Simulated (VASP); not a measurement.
Here is a VASP 6.6.1 calculation.

INCAR

```
SYSTEM = Ti
PREC = Accurate ; ENCUT = 500
EDIFF = 1E-6 ; ISMEAR = 0
SIGMA = 0.1 ; LREAL = .False.
LASPH = .True. ; NELM = 120
ALGO = Normal ; ISIF = 2
LWAVE = .False. ; LCHARG = .True.
GGA = PS ; LELF = .True.
LVHAR = .True. ; NBANDS = 12
GGA_COMPAT = .False.
```

The input KPOINTS:

```
Automatic mesh
0
Gamma
  18 18 18
  0 0 0
```

The input POSCAR:

```
Ti
1.0
    0.0000000000      2.0278928326      2.0278928326
    2.0278928326      0.0000000000      2.0278928326
    2.0278928326      2.0278928326      0.0000000000
Ti
1
Direct
    0.0000000000      0.0000000000      0.0000000000
```

Potentials or basis: VASP PAW PBE potentials, release 64 (Ti_sv).

Launch:

```sh
$ cat potpaw_PBE.64/Ti_sv/POTCAR > POTCAR
$ mpirun -np 1 vasp_std > vasp.out
```

Question: What does it give for the band gap on the k mesh?

Answer: Zero (bands 6 and 7 overlap by 1.35 eV).

Question: Estimate the pressure.

Answer: -0.3 GPa.

Caveat: the PAW data sets were made with another functional, which shifts forces and pressure a little.

Cost: the PBEsol single point behind this needed 50 s (wall time) on one MPI rank of Intel Xeon 8259CL. The host was shared with other jobs, which can slow a run.
